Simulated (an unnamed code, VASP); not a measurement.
# CoO: VASP and the unnamed code over several settings

```
Co O
1.0
    -1.50800    1.50800    2.10725
     1.50800   -1.50800    2.10725
     1.50800    1.50800   -2.10725
Co O
1 1
Direct
  0.00000 0.00000 0.00000
  0.50000 0.50000 0.00000
```

Single points on this cell with VASP 6.6.1 and the unnamed code. Each row is one pair of runs. Alike in all rows: smearing: fermi-dirac, width 0.05 eV; the unnamed code's potentials, cutoff: unnamed-code PAW, 420 eV.

| level | spin | k mesh | VASP's potentials, cutoff | pressure (GPa), VASP | pressure (GPa), the unnamed code |
| --- | --- | --- | --- | --- | --- |
| PBE | collinear, typed start | 10 × 10 × 10 | VASP PAW PBE potentials, release 64 (Co_sv, O_h), 1340 eV | 0.1 | 0.8 |
| PBE | off | 12 × 12 × 12 | VASP PAW PBE potentials, release 64 (Co, O), 520 eV | -18.3 | -18.2 |
| PBE | collinear, typed start | 12 × 12 × 12 | VASP PAW PBE potentials, release 64 (Co, O), 520 eV | -0.5 | 0.0 |

Pressure (GPa): the two programs differ by at most 0.7.

VASP's potentials hold 15 valence electrons a cell and the unnamed code's 23 in some rows, so a difference there can come from the potentials and not from the codes.

The hosts were shared, and the unnamed code was a development build.
